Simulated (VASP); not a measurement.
SiO2, 9 atoms in the cell. The structure is trigonal, space group P3_221 (No. 154). The conventional cell has a = 5.073 Å, b = 5.073 Å, c = 5.554 Å, α = 90.00°, β = 90.00°, γ = 120.00°. Within 2.2 Å of Si (site symmetry 2) lie 4 O at 1.63 Å. Within 2.2 Å of O (site symmetry 1) lie 2 Si at 1.63 Å. 

- Program: VASP 6.6.1
- Task: single point
- Functional: RPBE
- Potentials or basis: VASP PAW PBE potentials, release 64 (Si, O)
- Cutoff: 600 eV
- k mesh: 6 × 6 × 4
- Occupations: methfessel-paxton, width 0.02 eV
- Spin: no spin polarisation
- Dipole correction: no
- Further INCAR settings: ALGO = Normal; EDIFF = 1e-06; NBANDS = 34

Potentials or basis: VASP PAW PBE potentials, release 64 (Si, O).

Run with:

```bash
$ cat potpaw_PBE.64/Si/POTCAR potpaw_PBE.64/O/POTCAR > POTCAR
$ mpirun -np 1 vasp_std > vasp.out
```

Hardware: 1 thread of Intel Xeon 8259CL (shared host).

Estimate the wall time of this run.

Wall time 3.4 min on 1 thread of Intel Xeon 8259CL, with other jobs on the host, peak memory 0.31 GiB. Counts: scf iterations 14, k points 24.
